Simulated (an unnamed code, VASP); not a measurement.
# P: VASP beside the unnamed code

```
P
1.0
     3.20696    0.00000    0.00000
     0.00000    3.20696    0.00000
     0.00000    0.00000   13.83034
P
6
Direct
  0.00000 0.50000 0.35768
  0.50000 0.00000 0.14232
  0.00000 0.50000 0.64232
  0.50000 0.00000 0.85768
  0.00000 0.00000 0.75000
  0.00000 0.00000 0.25000
```

Alike in both runs: functional PBE; k mesh 6 × 6 × 2; occupations gaussian, width 0.1 eV; no spin polarisation.

The unnamed code relaxed the structure, and its values are those at the end. VASP's run is a single point on that final structure, the one shown.

|  | VASP | unnamed code |
| --- | --- | --- |
| version | VASP 6.6.1 | unnamed code |
| potentials or method | VASP PAW PBE potentials, release 64 (P) | scalar-relativistic, plane waves, PAW |
| plane-wave cutoff (eV) | 520 | 420 |
| valence electrons in the cell | 30 | 30 |

|  | VASP | unnamed code | unnamed code less VASP |
| --- | --- | --- | --- |
| gap on the k mesh at the Fermi level (eV) | none | none | - |
| pressure (GPa) | -0.2 | 0.1 | +0.27 |
| rms of the force components (eV/Å) | 0.039 | 0.010 | -0.0292 |

A gap of «none» marks a metal or a gap that the smearing closes.

How long it took:

- unnamed code: 70 s of wall time on 1 thread of an Arm Neoverse V1, started by `dft run input.yaml --threads 1 --pin off --max-ram 2560MiB --backend cpu --events-out ev --progress --plain --runs-dir out`.

Each run was timed once on a host shared with other jobs, which can slow it. The unnamed code's time covers its whole relaxation, of 21 steps. The unnamed code was a development build. These times show the scale of the cost.
